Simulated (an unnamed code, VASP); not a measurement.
## Two plane-wave programs on Rh

The input INCAR:

```
PREC = Accurate ; ENCUT = 520
EDIFF = 1E-7 ; ISMEAR = 0
SIGMA = 0.1 ; LREAL = False
LASPH = True ; NELM = 60
ALGO = Fast ; ISIF = 2
LWAVE = False ; LCHARG = True
GGA = PE ; LELF = True
LVHAR = True ; NBANDS = 22
```

KPOINTS

```
regular mesh
0
Gamma
  15 15 8
```

The input POSCAR:

```
Rh
1.0
    2.7309790422      0.0000000000      0.0000000000
   -1.3654895211      2.3650972278      0.0000000000
    0.0000000000      0.0000000000      4.4284890000
Rh
2
Direct
    0.6666666700      0.3333333300      0.7500000000
    0.3250698741      0.6552295081      0.2420311420
```

Input for the unnamed code:

```yaml
crystal:
  lattice:
    - [2.7309790422, 0.0, 0.0]
    - [-1.3654895211, 2.3650972278, 0.0]
    - [0.0, 0.0, 4.428489]
  atoms:
    - { symbol: Rh, position: [0.66666667, 0.33333333, 0.75] }
    - { symbol: Rh, position: [0.3250698741, 0.6552295081, 0.242031142] }
basis:
  ecutwfc: 420
kpoints:
  mp_grid: { grid: [15, 15, 8] }
hamiltonian:
  xc: pbe
scf:
  occupations: { method: gaussian, width: 0.1 }
output:
  forces: true
  stress: true
  eigenvalues: true
```

Change from the starting cell: one atom moved.

Alike in both runs: task single point; functional PBE; k mesh 15 × 15 × 8; occupations gaussian, width 0.1 eV; no spin polarisation.

|  | VASP | unnamed code |
| --- | --- | --- |
| version | VASP 6.6.1 | unnamed code |
| potentials or method | VASP PAW PBE potentials, release 64 (Rh_pv) | scalar-relativistic, plane waves, PAW |
| plane-wave cutoff (eV) | 520 | 420 |
| valence electrons in the cell | 30 | 34 |

```tsv
	VASP	unnamed code	unnamed code less VASP
gap on the k mesh at the Fermi level (eV)	none	none	-
pressure (GPa)	-3.3	-3.3	-0.05
traceless stress, the component that is largest in VASP (GPa)	-1.12	-1.13	-0.012
rms of the force components (eV/Å)	0.198	0.197	-0.0005
```

Atom by atom the forces differ by 0.001 eV/Å (rms over components). A gap of «none» marks a metal or a gap that the smearing closes. The functional is the same, so the differences come from potentials, cutoffs and numerics. VASP's potentials hold 30 valence electrons a cell and the unnamed code's 34, so a difference there can come from the potentials and not from the codes.
